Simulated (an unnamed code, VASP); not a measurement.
## SiCN in VASP and in the unnamed code

The input INCAR:

```
SYSTEM = SiCN
ALGO = Normal
EDIFF = 1E-6
ENCUT = 520
GGA = PE
ISIF = 2
ISMEAR = 0
LASPH = .TRUE.
LCHARG = .TRUE.
LELF = .TRUE.
LREAL = .FALSE.
LVHAR = .TRUE.
LWAVE = .FALSE.
NBANDS = 38
NELM = 60
PREC = Accurate
SIGMA = 0.1
```

Contents of KPOINTS:

```
k-points
0
G
  4 8 4
  0 0 0
```

Contents of POSCAR:

```
SiCN
1.0
    5.1986177381      0.0000000000      0.0000000000
    0.0000000000      2.5472614594      0.0000000000
    0.0000000000      0.0000000000      6.1844569086
Si C N
4 4 4
Direct
    0.1180000000      0.2500000000      0.8700000000
    0.8820000000      0.7500000000      0.1300000000
    0.6180000000      0.2500000000      0.6300000000
    0.3820000000      0.7500000000      0.3700000000
    0.8350000000      0.2500000000      0.9400000000
    0.1650000000      0.7500000000      0.0600000000
    0.3350000000      0.2500000000      0.5600000000
    0.6650000000      0.7500000000      0.4400000000
    0.5150000000      0.2500000000      0.1750000000
    0.4850000000      0.7500000000      0.8250000000
    0.0150000000      0.2500000000      0.3250000000
    0.9850000000      0.7500000000      0.6750000000
```

Input for the unnamed code:

```yaml
crystal:
  lattice:
    - [5.1986177381, 0.0, 0.0]
    - [0.0, 2.5472614594, 0.0]
    - [0.0, 0.0, 6.1844569086]
  atoms:
    - { symbol: Si, position: [0.118, 0.25, 0.87] }
    - { symbol: Si, position: [0.882, 0.75, 0.13] }
    - { symbol: Si, position: [0.618, 0.25, 0.63] }
    - { symbol: Si, position: [0.382, 0.75, 0.37] }
    - { symbol: C, position: [0.835, 0.25, 0.94] }
    - { symbol: C, position: [0.165, 0.75, 0.06] }
    - { symbol: C, position: [0.335, 0.25, 0.56] }
    - { symbol: C, position: [0.665, 0.75, 0.44] }
    - { symbol: "N", position: [0.515, 0.25, 0.175] }
    - { symbol: "N", position: [0.485, 0.75, 0.825] }
    - { symbol: "N", position: [0.015, 0.25, 0.325] }
    - { symbol: "N", position: [0.985, 0.75, 0.675] }
basis:
  ecutwfc: 420
kpoints:
  mp_grid: { grid: [4, 8, 4] }
hamiltonian:
  xc: pbe
scf:
  occupations: { method: gaussian, width: 0.1 }
  lower_state_search: "off"
output:
  forces: true
  stress: true
  eigenvalues: true
```

Alike in both runs: task single point; functional PBE; k mesh 4 × 8 × 4; occupations gaussian, width 0.1 eV; no spin polarisation.

```csv
,VASP,unnamed code
version,VASP 6.6.1,unnamed code
potentials or method,"VASP PAW PBE potentials, release 64 (Si, C, N)","scalar-relativistic, plane waves, PAW"
plane-wave cutoff (eV),520,420
valence electrons in the cell,52,52
```

VASP gave:

* gap on the k mesh at the Fermi level (eV): none
* rms of the force components (eV/Å): 6.947

What did the unnamed code give for the same quantities?

gap on the k mesh at the Fermi level (eV): none; rms of the force components (eV/Å): 6.972.

Atom by atom the forces differ by 0.026 eV/Å (rms over components). A gap of «none» marks a metal or a gap that the smearing closes. The functional is the same, so the differences come from potentials, cutoffs and numerics.

Cost of the runs:

- unnamed code: 8.4 s of wall time on 1 thread of an Arm Neoverse V2, started by `dft run input.yaml --threads 1 --pin off --max-ram 2560MiB --backend cpu --events-out ev --progress --plain --runs-dir out`.

Each time is that of a single run on a shared host, so it is rough. A run may also have computed things that aren't shown. The unnamed code was a development build.
